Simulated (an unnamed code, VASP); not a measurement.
# Tl in VASP and in the unnamed code

```
Tl
1.0
     2.77859   -4.81267    0.00000
    -5.55719    0.00000    0.00000
     0.00000    0.00000   -6.48201
Tl
6
Direct
  0.33333 0.66667 0.25000
  0.33333 0.66667 0.75000
  0.00000 0.00000 0.50000
  0.00000 0.00000 0.00000
  0.66667 0.33333 0.25000
  0.66667 0.33333 0.75000
```

Alike in both runs: functional PBEsol; k mesh 9 × 9 × 6; occupations gaussian, width 0.1 eV; no spin polarisation.

The unnamed code relaxed the structure, and its values are those at the end. VASP's run is a single point on that final structure, the one shown.

|  | VASP | unnamed code |
| --- | --- | --- |
| version | VASP 6.6.1 | unnamed code |
| potentials or method | VASP PAW PBE potentials, release 64 (Tl_d) | scalar-relativistic, plane waves, PAW |
| plane-wave cutoff (eV) | 520 | 420 |
| valence electrons in the cell | 78 | 78 |

VASP gave:

| Quantity | Value |
| --- | --- |
| gap on the k mesh at the Fermi level (eV) | none |
| pressure (GPa) | -0.1 |

Task: What did the unnamed code give for the same quantities?

Result: gap on the k mesh at the Fermi level (eV): none; pressure (GPa): 0.0.

VASP's potentials were made for PBE, not for PBEsol. A gap of «none» marks a metal or a gap that the smearing closes.

Neither program's run includes spin-orbit coupling.

Run times:

|  | VASP | unnamed code |
| --- | --- | --- |
| wall time | not given | 81 s |
| run on | 1 core | 1 thread |
| processor | Intel Xeon Platinum 8259CL (Skylake/Cascade Lake) | AMD EPYC 7R43 (Zen 3) |
| launch command | `mpirun -np 1 vasp_std > vasp.out` | `dft run input.yaml --threads 1 --pin off --max-ram 2560MiB --backend cpu --events-out ev --progress --plain --runs-dir out` |

Each run was timed once on a host shared with other jobs, which can slow it. The unnamed code's time covers its whole relaxation, of 4 steps. The unnamed code was a development build.
